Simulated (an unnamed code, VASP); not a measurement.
N in VASP and in the unnamed code

POSCAR

```
N
1.0
    3.3386815177      0.0000000000      0.0000000000
   -1.6693407588      2.8913830094      0.0000000000
    0.0000000000      0.0000000000      5.4188000000
N
2
Direct
    0.3333333333      0.6666666667      0.2500000000
    0.6666666667      0.3333333333      0.7500000000
```

Contents of INCAR.step1:

```
SYSTEM = N
  PREC = Accurate
  ENCUT = 520
  ISMEAR = 0
  SIGMA = 0.05
  LREAL = .False.
  LASPH = .True.
  NELM = 150
  ISPIN = 2
  MAGMOM = 3.2 3.2
  NBANDS = 16
  GGA = PE
  ALGO = Normal
  EDIFF = 1E-4
  LWAVE = .True.
  LCHARG = .False.
```

INCAR.step2

```
SYSTEM = N
  PREC = Accurate
  ENCUT = 520
  EDIFF = 1E-6
  ISMEAR = 0
  SIGMA = 0.05
  LREAL = .False.
  LASPH = .True.
  NELM = 150
  ALGO = Normal
  ISIF = 2
  LWAVE = .False.
  LCHARG = .False.
  ISPIN = 2
  MAGMOM = 3.2 3.2
  LORBIT = 11
  METAGGA = R2SCAN
  LMIXTAU = .True.
  NBANDS = 16
  ISTART = 1
```

The input KPOINTS:

```
Automatic mesh
0
Gamma
  6 6 4
  0 0 0
```

Input for the unnamed code:

```yaml
crystal:
  lattice:
    - [3.3386815177, 0.0, 0.0]
    - [-1.6693407588, 2.8913830094, 0.0]
    - [0.0, 0.0, 5.4188]
  atoms:
    - { symbol: "N", position: [0.3333333333, 0.6666666667, 0.25], spin: 3.2 }
    - { symbol: "N", position: [0.6666666667, 0.3333333333, 0.75], spin: 3.2 }
basis:
  ecutwfc: 500
kpoints:
  mp_grid: { grid: [6, 6, 4] }
hamiltonian:
  xc: r2scan
scf:
  occupations: { method: gaussian, width: 0.05 }
output:
  forces: true
  stress: true
  eigenvalues: true
  populations: true
magnetization:
  spin_polarized: true
```

Change from the starting cell: strain -0.080 along x and y, -0.080 along z, atoms carried along.

Alike in both runs: task single point; functional r2SCAN; k mesh 6 × 6 × 4; occupations gaussian, width 0.05 eV; collinear spin.

|  | VASP | unnamed code |
| --- | --- | --- |
| version | VASP 6.6.1 | unnamed code |
| potentials or method | VASP PAW PBE potentials, release 64 (N) | scalar-relativistic, plane waves, PAW |
| plane-wave cutoff (eV) | 520 | 500 |
| valence electrons in the cell | 10 | 10 |

```tsv
	VASP	unnamed code	unnamed code less VASP
gap on the k mesh at the Fermi level (eV)	3.08	3.08	-0.001
least direct gap on the mesh (eV)	3.08	3.08	-0.001
pressure (GPa)	1.3	1.5	+0.20
net moment per atom (μB)	3.00	3.00	0.000
size of the moment on the site where the two differ most (μB)	2.00	2.87	+0.874
```

VASP's potentials were made for PBE, not for r2SCAN. Site moments also hang on the region over which each program counts them. The unnamed code's warnings: stability check not made.

Cost of the runs:

|  | VASP | unnamed code |
| --- | --- | --- |
| wall time | not given | 8.6 s |
| run on | 1 core | 1 thread |
| processor | Intel Xeon Platinum 8488C (Sapphire Rapids) | Arm Neoverse V1 |
| launch command | `mpirun -np 1 vasp_std > vasp.out` | `dft run input.yaml --threads 1 --pin off --max-ram 2560MiB --backend cpu --events-out ev --progress --plain --runs-dir out` |

Each time is that of a single run on a host shared with other jobs, which can slow it. A time includes anything else that the run computed. The unnamed code was a development build. These times show the scale of the cost.
